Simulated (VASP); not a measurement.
# TiB2: elastic constants with LDA

Crystal: TiB2.

```xyz
3
Lattice="3.0292 0.0000 0.0000 -1.5146 2.6234 0.0000 0.0000 0.0000 3.2284" Properties=species:S:1:pos:R:3 pbc="T T T"
Ti    0.0000    0.0000    0.0000
B     1.5146    0.8745    1.6142
B     0.0000    1.7489    1.6142
```

```yaml
Program: VASP 6.6.1
Task: elastic constants
Functional: LDA
Potentials_or_basis: VASP PAW LDA potentials, release 64 (Ti_sv, B)
Cutoff: 600 eV
k_mesh: 7 × 7 × 6
Occupations: fermi-dirac, width 0.05 eV
Spin: no spin polarisation
Dipole_correction: no
Ions_in_elastic_constants: relaxed
Further_INCAR_settings: ALGO = Normal; EDIFF = 1e-08; IBRION = 6; POTIM = 0.015; NSW = 1; ISIF = 3
```

* Voigt bulk modulus: 238 GPa
* Highest phonon frequency at Γ: 879 cm⁻¹

Phonon frequencies in cm⁻¹ (negative: imaginary):
```tsv
q point	frequencies
(0.000, 0.000, 0.000)	0 0 0 481 504 504 549 879 879
```

Elastic tensor in Voigt notation (GPa, in the Cartesian axes of the cell as first typed):
```
640  46  85   0   0   0
 46 640  85   0   0   0
 85  85 427   0   0   0
  0   0   0 252   0   0
  0   0   0   0 252   0
  0   0   0   0   0 297
```

Clamped-ion elastic tensor (GPa):
```
643  44  85   0   0   0
 44 643  85   0   0   0
 85  85 427   0   0   0
  0   0   0 252   0   0
  0   0   0   0 252   0
  0   0   0   0   0 300
```

It took 11 min on 1 thread of AMD EPYC 7R43 64-Core Processor (Zen 3), on a shared host, peak memory 0.18 GiB.

On the elastic constants: the pressures along x, y and z are −9.9, −9.9 and −12.5 GPa, from OUTCAR's first "in kB" line. VASP's IBRION = 6 tables leave the pressure out of the nine constants of the upper-left block (C11, C12, …, C33). This is a convention, and it matters only for a stressed cell: the moduli and the test of stability need the slopes of stress against strain, which include it. So each of those nine had the mean of the pressures along its two axes added, and the others, such as C44, are unchanged. For a stress that isn't hydrostatic this is approximate, and the constants may still be off by about 2.5 GPa. That makes C11 640 GPa in place of 650, and the Voigt bulk modulus 238 GPa in place of 248.

Caveat: the cell is under stress, which shifts elastic constants.
